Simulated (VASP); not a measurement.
# Sr2C (Fm-3m) in VASP: single point with PBEsol

Aim: the single point of Sr2C with PBEsol.

Everything below comes from runs of VASP 6.6.1. Logs are shortened: lines on timing, memory, paths and dates and some standing lists are left out, and cuts for length are marked.

## 1. The cell of the first run

It takes space group Fm-3m (No. 225, cubic). The conventional cell has a = 6.720 Å, b = 6.720 Å, c = 6.720 Å, α = 90.00°, β = 90.00°, γ = 90.00°. C (site symmetry m-3m) has 8 Sr at 2.91 Å within 3.8 Å. Sr (site symmetry -43m) has 4 C at 2.91 Å and 6 Sr at 3.36 Å within 3.8 Å.

## 2. Single point, PBEsol

INCAR

```
SYSTEM = Sr2C
ALGO     = Normal         ! electronic algorithm
EDIFF    = 1E-6           ! SCF threshold, eV
ENCUT    = 600            ! plane-wave cutoff, eV
GGA      = PS             ! functional
GGA_COMPAT= .False.      
ISIF     = 2              ! what is computed and relaxed
ISMEAR   = 1              ! smearing method
LASPH    = .True.         ! aspherical terms in the spheres
LCHARG   = .True.         ! write CHGCAR
LELF     = .True.         ! ELF
LREAL    = .False.        ! projectors in reciprocal space
LVHAR    = .True.       
LWAVE    = .False.        ! write WAVECAR
NBANDS   = 19             ! bands
NELM     = 120            ! most SCF steps
PREC     = Accurate       ! precision mode
SIGMA    = 0.001          ! smearing width, eV
```

KPOINTS

```
k-points
0
Gamma
  4 4 4
  0 0 0
```

POSCAR

```
Sr2C
1.0
    0.0000000000      3.3601424449      3.3601424449
    3.3601424449      0.0000000000      3.3601424449
    3.3601424449      3.3601424449      0.0000000000
C Sr
1 2
Direct
    0.0000000000      0.0000000000      0.0000000000
    0.2500000000      0.2500000000      0.2500000000
    0.7500000000      0.7500000000      0.7500000000
```

Potentials or basis: VASP PAW PBE potentials, release 64 (C, Sr_sv).

Started as:

```console
> cat potpaw_PBE.64/C/POTCAR potpaw_PBE.64/Sr_sv/POTCAR > POTCAR
> mpirun -np 1 vasp_std > vasp.out
```

OUTCAR:

```text
SYSTEM = Sr2C
   EDIFF = 1E-6
   ENCUT = 600
   GGA = PS
   ISIF = 2
   ISMEAR = 1
   LASPH = .True.
   LREAL = .False.
   NELM = 120
   PREC = Accurate

 ion  position               nearest neighbor table
   1  0.000  0.000  0.000-   2 2.91   3 2.91   3 2.91   3 2.91   3 2.91   2 2.91   2 2.91   2 2.91

   2  0.250  0.250  0.250-   1 2.91   1 2.91   1 2.91   1 2.91   3 3.36   3 3.36   3 3.36   3 3.36
                             3 3.36   3 3.36
   3  0.750  0.750  0.750-   1 2.91   1 2.91   1 2.91   1 2.91   2 3.36   2 3.36   2 3.36   2 3.36
                             2 3.36   2 3.36

  LATTYP: Found a face centered cubic cell.
 ALAT       =     6.7202848898

  Lattice vectors:

 A1 = (   0.0000000000,   3.3601424449,   3.3601424449)
 A2 = (   3.3601424449,   0.0000000000,   3.3601424449)
 A3 = (   3.3601424449,   3.3601424449,   0.0000000000)

Analysis of symmetry for initial positions (statically):
=====================================================================
 Subroutine PRICEL returns:
 Original cell was already a primitive cell.

 Routine SETGRP: Setting up the symmetry group for a
 face centered cubic supercell.

 Subroutine GETGRP returns: Found 48 space group operations
 (whereof 48 operations were pure point group operations)
 out of a pool of 48 trial point group operations.

The static configuration has the point symmetry O_h .

Analysis of symmetry for dynamics (positions and initial velocities):
=====================================================================
 Subroutine PRICEL returns:
 Original cell was already a primitive cell.

 Routine SETGRP: Setting up the symmetry group for a
 face centered cubic supercell.

 Subroutine GETGRP returns: Found 48 space group operations
 (whereof 48 operations were pure point group operations)
 out of a pool of 48 trial point group operations.

The dynamic configuration has the point symmetry O_h .

 Subroutine INISYM returns: Found 48 space group operations
 (whereof 48 operations are pure point group operations),
 and found     1 'primitive' translations

----------------------------------------------------------------------------------------

                                     Primitive cell

  volume of cell :      75.8758

  direct lattice vectors                    reciprocal lattice vectors
     0.000000000  3.360142445  3.360142445    -0.148803215  0.148803215  0.148803215
     3.360142445  0.000000000  3.360142445     0.148803215 -0.148803215  0.148803215
[... 70 lines left out ...]
   EDIFF  = 0.1E-05   stopping-criterion for ELM
   LREAL  =      F    real-space projection
   EDIFFG = 0.1E-04   stopping-criterion for IOM
   NSW    =      0    number of steps for IOM
   IBRION =     -1    ionic relax: 0-MD 1-quasi-New 2-CG
   NFREE  =      0    steps in history (QN), initial steepest desc. (CG)
   ISIF   =      2    stress and relaxation
   ISYM   =      2    0-nonsym 1-usesym 2-fastsym
   POTIM  = 0.5000    time-step for ionic-motion
   TEBEG  =    0.0;   TEEND  =   0.0 temperature during run
   PSTRESS=    0.0 pullay stress
   NELECT =      24.0000    total number of electrons
   NUPDOWN=      -1.0000    fix difference up-down
   EMIN   =  10.00;   EMAX   =-10.00  energy-range for DOS
   EFERMI =   0.00;   METHOD = LEGACY
   ISMEAR =     1;   SIGMA  =   0.00  broadening in eV -4-tet -1-fermi 0-gaus
   EFERMI_NEDOS =   21; number of points for ismear=-14 and -15
   IALGO  =     38    algorithm
   IMIX   =      4    mixing-type and parameters
     AMIX     =   0.40;   BMIX     =  1.00
     AMIX_MAG =   1.60;   BMIX_MAG =  1.00
  volume/ion in A,a.u.               =      25.29       170.68
  Fermi-wavevector in a.u.,A,eV,Ry     =   1.115435  2.107866 16.928301  1.244195
  Thomas-Fermi vector in A             =   2.252040
   LORBIT       =      0    0 simple, 1 ext, 2 COOP (PROOUT), +10 PAW based schemes
   GGA     = PS    functional components
   LHFCALC =     F    Hartree Fock is set to
   AEXX    =    0.0000 exact exchange contribution
   IVDW    =     0    specifies the selected vdW correction
   LEPSILON=     F    determine dielectric tensor
   LRPA    =     F    only Hartree local field effects (RPA)
 non-spin polarized calculation
 Methfessel and Paxton  Order N= 1 SIGMA  =   0.00
  energy-cutoff  :      600.00
  volume of cell :       75.88
 maximum number of plane-waves:      2637
 NGX is ok and might be reduce to    40

 number of electron      24.0000000 magnetization

 Free energy of the ion-electron system (eV)
  ---------------------------------------------------
  ext. energy  EPLUGINS =         0.00000000
  ---------------------------------------------------
  free energy    TOTEN  =       -11.55968111 eV

  energy without entropy =      -11.55965777  energy(sigma->0) =      -11.55967333

 E-fermi :   2.8017     XC(G=0):  -9.3097

 val. band max:        2.7742912203   @ k =   0.5000   0.5000   0.0000
 cond. band min:       2.8019161592   @ k =   0.5000   0.5000   0.0000
 fundamental gap:      0.0276249389
 Fermi energy:         2.8017148484

 k-point     1 :       0.0000    0.0000    0.0000
  band No.  band energies     occupation
      1     -32.4160      2.00000
      2     -32.1415      2.00000
      3     -14.6923      2.00000
      4     -14.6923      2.00000
      5     -14.6923      2.00000
      6     -14.0292      2.00000
[... 153 lines left out ...]
      6     -14.4092      2.00000
[... 11 lines left out ...]
     18       7.0289      0.00000
     19       9.0923      0.00000

------------------------ aborting loop because EDIFF is reached ----------------------------------------

  FORCE on cell =-STRESS in cart. coord.  units (eV):
  Direction    XX          YY          ZZ          XY          YZ          ZX
  --------------------------------------------------------------------------------------
  -------------------------------------------------------------------------------------
  Total       -0.7772095     -0.7772095     -0.7772095      0.0000000      0.0000000      0.0000000
  in kB      -16.4114002    -16.4114002    -16.4114002      0.0000000      0.0000000      0.0000000
  external PRESSURE =     -16.4114002 kB  Pullay stress =       0.0000000 kB

 VOLUME and BASIS-vectors are now :
 -----------------------------------------------------------------------------
  energy-cutoff  :      600.00
  volume of cell :       75.88
      direct lattice vectors                 reciprocal lattice vectors
     0.000000000  3.360142445  3.360142445    -0.148803215  0.148803215  0.148803215
     3.360142445  0.000000000  3.360142445     0.148803215 -0.148803215  0.148803215
     3.360142445  3.360142445  0.000000000     0.148803215  0.148803215 -0.148803215

 POSITION                                       TOTAL-FORCE (eV/Angst)
 -----------------------------------------------------------------------------------
      0.00000      0.00000      0.00000         0.000000     -0.000000     -0.000000
      1.68007      1.68007      1.68007        -0.000000     -0.000000     -0.000000
      5.04021      5.04021      5.04021         0.000000      0.000000      0.000000
 -----------------------------------------------------------------------------------
    total drift:                               -0.000000     -0.000000      0.000000

  FREE ENERGIE OF THE ION-ELECTRON SYSTEM (eV)
  ---------------------------------------------------
  free  energy   TOTEN  =       -11.5596811077 eV

  energy  without entropy=      -11.5596577727  energy(sigma->0) =      -11.55967333
```

OSZICAR:

```text
N       E                     dE             d eps       ncg     rms          rms(c)
DAV:   1     0.121499791937E+03    0.12150E+03   -0.12854E+04   304   0.129E+03
DAV:   2    -0.398598008909E+01   -0.12549E+03   -0.12248E+03   355   0.255E+02
DAV:   3    -0.143698681205E+02   -0.10384E+02   -0.10331E+02   501   0.571E+01
DAV:   4    -0.146139661572E+02   -0.24410E+00   -0.24391E+00   420   0.823E+00
DAV:   5    -0.146190441596E+02   -0.50780E-02   -0.50778E-02   466   0.905E-01    0.201E+01
DAV:   6    -0.120680975422E+02    0.25509E+01   -0.32670E+01   352   0.129E+01    0.237E+01
DAV:   7    -0.116341594268E+02    0.43394E+00   -0.25844E+00   368   0.472E+00    0.139E+01
DAV:   8    -0.115798881338E+02    0.54271E-01   -0.59339E-01   334   0.286E+00    0.135E+00
DAV:   9    -0.115597701037E+02    0.20118E-01   -0.21619E-01   441   0.858E-01    0.488E-01
DAV:  10    -0.115597884018E+02   -0.18298E-04   -0.63733E-03   380   0.260E-01    0.350E-01
DAV:  11    -0.115596860693E+02    0.10233E-03   -0.11892E-03   353   0.148E-01    0.143E-01
DAV:  12    -0.115596821888E+02    0.38805E-05   -0.22884E-04   431   0.498E-02    0.217E-02
DAV:  13    -0.115596827003E+02   -0.51151E-06   -0.74255E-05   327   0.240E-02    0.156E-02
DAV:  14    -0.115596813884E+02    0.13119E-05   -0.52011E-06   289   0.713E-03    0.306E-03
DAV:  15    -0.115596811077E+02    0.28070E-06   -0.49352E-07   191   0.337E-03
   1 F= -.11559681E+02 E0= -.11559673E+02  d E =-.233349E-04
```

Wall time 21 s (1 thread of Intel Xeon 8481C, shared host); peak memory 0.23 GiB.

What came out:

```
Free energy            : -11.5597 eV
Pressure               : -1.6 GPa
Band gap on the k mesh : zero (bands 12 and 13 overlap by 0.08 eV)
```

Caveat: the k points lie up to 0.40 Å⁻¹ apart; the structure was generated, so it needn't be the stable form of Sr2C; the PAW data sets were made with another functional, which shifts forces and pressure a little.

The gap in the log of VASP goes by the Fermi energy; the results here count the filled bands.